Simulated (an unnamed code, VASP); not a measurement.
# Se in VASP and in the unnamed code

INCAR

```
SYSTEM = Se
PREC = Accurate
ENCUT = 600
EDIFF = 1E-6
ISMEAR = 0
SIGMA = 0.1
LREAL = .False.
LASPH = .True.
NELM = 100
ALGO = Normal
ISIF = 3
LWAVE = .False.
LCHARG = .False.
GGA = PE
IBRION = 2
NSW = 90
EDIFFG = -0.04
```

The input KPOINTS:

```
regular mesh
0
Gamma
  6 6 6
  0 0 0
```

Contents of POSCAR:

```
Se
1.0
   -2.9168893579      2.9168893579      1.5912169889
    2.9168893579     -2.9168893579      1.5912169889
    2.9168893579      2.9168893579     -1.5912169889
Se
2
Direct
    0.0000000000      0.0000000000      0.0000000000
    0.7500000000      0.2500000000      0.5000000000
```

Input for the unnamed code:

```yaml
crystal:
  lattice:
    - [-2.9168893579, 2.9168893579, 1.5912169889]
    - [2.9168893579, -2.9168893579, 1.5912169889]
    - [2.9168893579, 2.9168893579, -1.5912169889]
  atoms:
    - { symbol: Se, position: [0.0, 0.0, 0.0] }
    - { symbol: Se, position: [0.75, 0.25, 0.5] }
basis:
  ecutwfc: 420
kpoints:
  mp_grid: { grid: [6, 6, 6] }
hamiltonian:
  xc: pbe
scf:
  occupations: { method: gaussian, width: 0.1 }
  lower_state_search: "off"
output:
  forces: true
  stress: true
  eigenvalues: true
relax:
  adjacent_minimum: "off"
  f_tol: 0.04
  max_steps: 70
  cell: { stress_tol: 0.4 }
```

Alike in both runs: task relaxation of cell and atoms; functional PBE; k mesh 6 × 6 × 6; occupations gaussian, width 0.1 eV; no spin polarisation.

|  | VASP | unnamed code |
| --- | --- | --- |
| version | VASP 6.6.1 | unnamed code |
| potentials or method | VASP PAW PBE potentials, release 64 (Se), cutoff 600 eV | scalar-relativistic, plane waves, PAW |
| valence electrons in the cell | 12 | 32 |

|  | VASP | unnamed code | unnamed code less VASP |
| --- | --- | --- | --- |
| gap on the k mesh at the Fermi level, each at its own relaxed structure (eV) | none | none | - |
| relaxed volume (Å³/atom) | 22.77 | 22.80 | +0.024 |
| relaxed cell length with the largest relative difference (Å) | 4.133 | 4.131 | -0.0026 |

A gap of «none» marks a metal or a gap that the smearing closes. VASP's potentials hold 12 valence electrons a cell and the unnamed code's 32, so a difference there can come from the potentials and not from the codes.

The k mesh is coarse, so the values compare programs but aren't converged. Noted on VASP's run: the volume moved by over 15 %.
